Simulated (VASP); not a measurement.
# Sc3H in VASP: relaxation of the atoms with PBEsol

Aim: the relaxation of the atoms of Sc3H with PBEsol.

Everything below comes from runs of VASP 6.6.1. Logs are shortened: lines on timing, memory, paths and dates and some standing lists are left out, and cuts for length are marked.

## (1) The cell of the first run

The cell holds a slab with vacuum, 4 atoms: a = 3.219 Å, b = 3.219 Å, c = 24.256 Å, α = 90.00°, β = 90.00°, γ = 120.00°.

## (2) Relaxation of the atoms, PBEsol

INCAR reads:

```
SYSTEM = Sc3H
PREC = Accurate ; ENCUT = 520
EDIFF = 1E-6 ; ISMEAR = 0
SIGMA = 0.1 ; LREAL = .False.
LASPH = .True. ; NELM = 80
ALGO = Fast ; ISIF = 2
LWAVE = .False. ; LCHARG = .False.
LDIPOL = .True. ; IDIPOL = 3
DIPOL = 0.5 0.5 0.503 ; GGA = PS
IBRION = 2 ; NSW = 90
EDIFFG = -0.03
```

KPOINTS reads:

```
Automatic mesh
0
Gamma
  9 9 1
  0 0 0
```

POSCAR reads:

```
Sc3H
1.0
    3.2186815821      0.0000000000      0.0000000000
   -1.6093407911      2.7874600168      0.0000000000
    0.0000000000      0.0000000000     24.2560850138
Sc H
3 1
Selective dynamics
Direct
    0.6666666667      0.3333333333      0.3504275317  F F F
    0.3333333333      0.6666666667      0.4557152779  T T T
    0.0000000000      0.0000000000      0.5608268436  T T T
    0.0000000000      0.0000000000      0.6441049159  T T T
```

Potentials or basis: VASP PAW PBE potentials, release 64 (Sc_sv, H).

The run is started by

```bash
$ cat potpaw_PBE.64/Sc_sv/POTCAR potpaw_PBE.64/H/POTCAR > POTCAR
$ mpirun -np 1 vasp_std > vasp.out
```

OUTCAR:

```text
SYSTEM = Sc3H
   PREC = Accurate
   ENCUT = 520
   EDIFF = 1E-6
   ISMEAR = 0
   LREAL = .False.
   LASPH = .True.
   NELM = 80
   ISIF = 2
   GGA = PS
   IBRION = 2
   NSW = 90
   EDIFFG = -0.03

 ion  position               nearest neighbor table
   1  0.667  0.333  0.350-   2 3.16   2 3.16   2 3.16
   2  0.333  0.667  0.456-   3 3.15   3 3.15   3 3.15   1 3.16   1 3.16   1 3.16
   3  0.000  0.000  0.561-   4 2.02   2 3.15   2 3.15   2 3.15
   4  0.000  0.000  0.644-   3 2.02

  LATTYP: Found a hexagonal cell.
 ALAT       =     3.2186815821
 C/A-ratio  =     7.5360312585

  Lattice vectors:

 A1 = (   3.2186815821,   0.0000000000,   0.0000000000)
 A2 = (  -1.6093407911,   2.7874600168,   0.0000000000)
 A3 = (   0.0000000000,   0.0000000000,  24.2560850138)

Analysis of symmetry for initial positions (statically):
=====================================================================
 Subroutine PRICEL returns:
 Original cell was already a primitive cell.

 Routine SETGRP: Setting up the symmetry group for a
 hexagonal supercell.

 Subroutine GETGRP returns: Found  6 space group operations
 (whereof  6 operations were pure point group operations)
 out of a pool of 24 trial point group operations.

The static configuration has the point symmetry C_3v.

Analysis of symmetry for dynamics (positions and initial velocities):
=====================================================================
 Subroutine PRICEL returns:
 Original cell was already a primitive cell.

 Routine SETGRP: Setting up the symmetry group for a
 hexagonal supercell.

 Subroutine GETGRP returns: Found  6 space group operations
 (whereof  6 operations were pure point group operations)
 out of a pool of 24 trial point group operations.

The dynamic configuration has the point symmetry C_3v.

Analysis of constrained symmetry for selective dynamics:
=====================================================================
 Subroutine PRICEL returns:
 Original cell was already a primitive cell.

[... 120 lines left out ...]
  Fermi-wavevector in a.u.,A,eV,Ry     =   0.881723  1.666214 10.577644  0.777435
  Thomas-Fermi vector in A             =   2.002257
   LORBIT       =      0    0 simple, 1 ext, 2 COOP (PROOUT), +10 PAW based schemes
   GGA     = PS    functional components
   LHFCALC =     F    Hartree Fock is set to
   AEXX    =    0.0000 exact exchange contribution
   IVDW    =     0    specifies the selected vdW correction
   LEPSILON=     F    determine dielectric tensor
   LRPA    =     F    only Hartree local field effects (RPA)
 conjugate gradient relaxation of ions
 non-spin polarized calculation
 RMM-DIIS sequential band-by-band and
 Gauss-broadening in eV      SIGMA  =   0.10
  energy-cutoff  :      520.00
  volume of cell :      217.62
 maximum number of plane-waves:      5934
 NGX is ok and might be reduce to    24

 dipolmoment           0.000000      0.000000     -0.155370 electrons x Angstroem

--------------------------------------- Ionic step        1  -------------------------------------------

 number of electron      33.9999992 magnetization

 Free energy of the ion-electron system (eV)
  ---------------------------------------------------
  ext. energy  EPLUGINS =         0.00000000
  ---------------------------------------------------
  free energy    TOTEN  =       -20.83985849 eV

  energy without entropy =      -20.80471275  energy(sigma->0) =      -20.82228562

------------------------ aborting loop because EDIFF is reached ----------------------------------------

  FORCE on cell =-STRESS in cart. coord.  units (eV):
  Direction    XX          YY          ZZ          XY          YZ          ZX
  --------------------------------------------------------------------------------------
  -------------------------------------------------------------------------------------
  Total        0.3163431      0.3163431     -2.1824252     -0.0000000      0.0000000     -0.0000000
  in kB        2.3289576      2.3289576    -16.0672880     -0.0000000      0.0000000     -0.0000000
  external PRESSURE =      -3.8031243 kB  Pullay stress =       0.0000000 kB
[... 95 lines left out ...]
  FREE ENERGIE OF THE ION-ELECTRON SYSTEM (eV)
  ---------------------------------------------------
  free  energy   TOTEN  =       -20.9208682415 eV

  energy  without entropy=      -20.8869610784  energy(sigma->0) =      -20.90391466

[... ionic steps 4 to 11 ...]

--------------------------------------- Ionic step       12  -------------------------------------------

 number of electron      33.9999991 magnetization

------------------------ aborting loop because EDIFF is reached ----------------------------------------
[... 71 lines left out ...]
--------------------------------------- Ionic step       14  -------------------------------------------

 number of electron      33.9999991 magnetization

 dipolmoment           0.000000      0.000000      0.159787 electrons x Angstroem

 Free energy of the ion-electron system (eV)
  ---------------------------------------------------
  ext. energy  EPLUGINS =         0.00000000
  ---------------------------------------------------
  free energy    TOTEN  =       -20.93274690 eV

  energy without entropy =      -20.90054139  energy(sigma->0) =      -20.91664414

 E-fermi :  -2.2404     XC(G=0):  -4.1785

 val. band max:       -2.2427911427   @ k =   0.2222  -0.0000   0.0000
 cond. band min:      -2.2100965806   @ k =   0.0000   0.0000   0.0000
 fundamental gap:      0.0326945621
 Fermi energy:        -2.2404277439

 k-point     1 :       0.0000    0.0000    0.0000
  band No.  band energies     occupation
      1     -51.6820      2.00000
      2     -51.2711      2.00000
      3     -51.1501      2.00000
      4     -30.5023      2.00000
      5     -30.2029      2.00000
      6     -30.2029      2.00000
[... 277 lines left out ...]
     20      -1.6130      0.00000
     21      -1.4916      0.00000

------------------------ aborting loop because EDIFF is reached ----------------------------------------

 vacuum level on the upper side and lower side of the slab       (xc-potential included)         1.568        -1.583

  FORCE on cell =-STRESS in cart. coord.  units (eV):
  Direction    XX          YY          ZZ          XY          YZ          ZX
  --------------------------------------------------------------------------------------
  -------------------------------------------------------------------------------------
  Total        0.5921464      0.5921464     -0.0629152     -0.0000000      0.0000000      0.0000000
  in kB        4.3594561      4.3594561     -0.4631899     -0.0000000      0.0000000      0.0000000
  external PRESSURE =       2.7519074 kB  Pullay stress =       0.0000000 kB
[... 19 lines left out ...]
  FREE ENERGIE OF THE ION-ELECTRON SYSTEM (eV)
  ---------------------------------------------------
  free  energy   TOTEN  =       -20.9327469030 eV

  energy  without entropy=      -20.9005413858  energy(sigma->0) =      -20.91664414

 reached required accuracy - stopping structural energy minimisation

 vacuum level on the upper side and lower side of the slab         4.619         1.396
```

OSZICAR:

```text
N       E                     dE             d eps       ncg     rms          rms(c)
DAV:   1     0.677764863832E+03    0.67776E+03   -0.15064E+04   576   0.136E+03
DAV:   2     0.814635320718E+01   -0.66962E+03   -0.66538E+03   760   0.690E+02
DAV:   3    -0.229361996435E+02   -0.31083E+02   -0.30401E+02   758   0.208E+02
[... 173 lines left out ...]
RMM:   5    -0.209327363294E+02    0.37888E-03   -0.58038E-04   669   0.250E-01    0.517E-02
RMM:   6    -0.209327568120E+02   -0.20483E-04   -0.34960E-04   681   0.113E-01    0.302E-02
RMM:   7    -0.209327430907E+02    0.13721E-04   -0.81200E-05   616   0.747E-02    0.684E-03
RMM:   8    -0.209327463739E+02   -0.32832E-05   -0.30091E-05   527   0.329E-02    0.589E-03
RMM:   9    -0.209327469030E+02   -0.52908E-06   -0.80543E-06   431   0.275E-02
  14 F= -.20932747E+02 E0= -.20916644E+02  d E =-.264646E-02
```

Run time: 16 min. Hardware: 1 thread of Oxide Virtual Turin-like, shared host; peak memory 0.3 GiB.

What came out:

* Free energy: -20.9327 eV
* Energy gained by relaxing: 23.2 meV/atom
* Ionic steps: 14
* Band gap on the k mesh: zero (bands 17 and 18 overlap by 0.20 eV)

Step by step:
```csv
step,energy change (eV),largest force on free atoms (eV/Å),pressure (GPa)
1,0.0000,0.9137,-0.38
2,-0.0610,0.5578,-0.24
3,-0.0810,0.1195,-0.06
4,-0.0810,0.1168,-0.07
5,-0.0826,0.0995,-0.05
6,-0.0855,0.0661,0.00
7,-0.0858,0.0805,0.02
8,-0.0868,0.0796,0.03
9,-0.0891,0.0845,0.07
10,-0.0900,0.1972,0.16
11,-0.0902,0.1482,0.13
12,-0.0907,0.1375,0.14
13,-0.0919,0.0964,0.19
14,-0.0929,0.0113,0.28
```

Final structure:
```
Sc H
1.0
     3.21868    0.00000    0.00000
    -1.60934    2.78746    0.00000
     0.00000    0.00000   24.25609
Sc H
3 1
Cartesian
  1.6093 0.9292 8.5000
  0.0000 1.8583 11.0068
  3.2187 0.0000 13.5610
  1.6093 2.7875 15.4054
```

Caveat: the PAW data sets were made with another functional, which shifts forces and pressure a little.

The gap in the log of VASP goes by the Fermi energy; the results here count the filled bands.